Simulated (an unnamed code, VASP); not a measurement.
**One calculation of SnO, two programs**

```
Sn O
1.0
     2.69103   -2.69103    0.00000
     2.69103    2.69103    0.00000
     0.00000    0.00000    9.50277
Sn O
4 4
Direct
  0.75001 0.24999 0.87123
  0.24999 0.75001 0.12877
  0.74999 0.25001 0.37123
  0.25001 0.74999 0.62877
  0.25000 0.25000 0.28788
  0.75000 0.75000 0.75000
  0.25000 0.25000 0.75000
  0.75000 0.75000 0.25000
```

Alike in both runs: task single point; functional PBEsol; k mesh 10 × 10 × 4; occupations gaussian, width 0.15 eV; no spin polarisation.

|  | VASP | unnamed code |
| --- | --- | --- |
| version | VASP 6.6.1 | unnamed code |
| potentials or method | VASP PAW PBE potentials, release 64 (Sn_d, O) | scalar-relativistic, plane waves, PAW |
| plane-wave cutoff (eV) | 520 | 420 |
| valence electrons in the cell | 80 | 80 |

VASP gave:

| Quantity | Value |
| --- | --- |
| gap on the k mesh at the Fermi level (eV) | none |
| pressure (GPa) | 1.2 |
| traceless stress, the component that is largest in VASP (GPa) | -3.03 |
| rms of the force components (eV/Å) | 0.780 |

Estimate the unnamed code's values.

gap on the k mesh at the Fermi level (eV): none; pressure (GPa): 1.0; traceless stress, the component that is largest in VASP (GPa): -2.93; rms of the force components (eV/Å): 0.767.

VASP's potentials were made for PBE, not for PBEsol. Atom by atom the forces differ by 0.034 eV/Å (rms over components). A gap of «none» marks a metal or a gap that the smearing closes. With one functional, cell and mesh, what is left measures potentials, basis and numerics. The unnamed code's warnings: near symmetry operation missed by atoms, symmetry narrowed to a group.

Run times:

|  | VASP | unnamed code |
| --- | --- | --- |
| wall time | not given | 117 s |
| run on | 1 core | 2 threads |
| processor | virtual AMD Turin | Intel Xeon at 2.5 GHz (Skylake/Cascade Lake) |
| launch command | `mpirun -np 1 vasp_std > vasp.out` | `dft run input.yaml --threads 2 --pin off --max-ram 5120MiB --backend cpu --events-out ev --progress --plain --runs-dir out` |

Each time is that of a single run on a host shared with other jobs, which can slow it. A time includes anything else that the run computed. The unnamed code was a development build. These times show the scale of the cost.
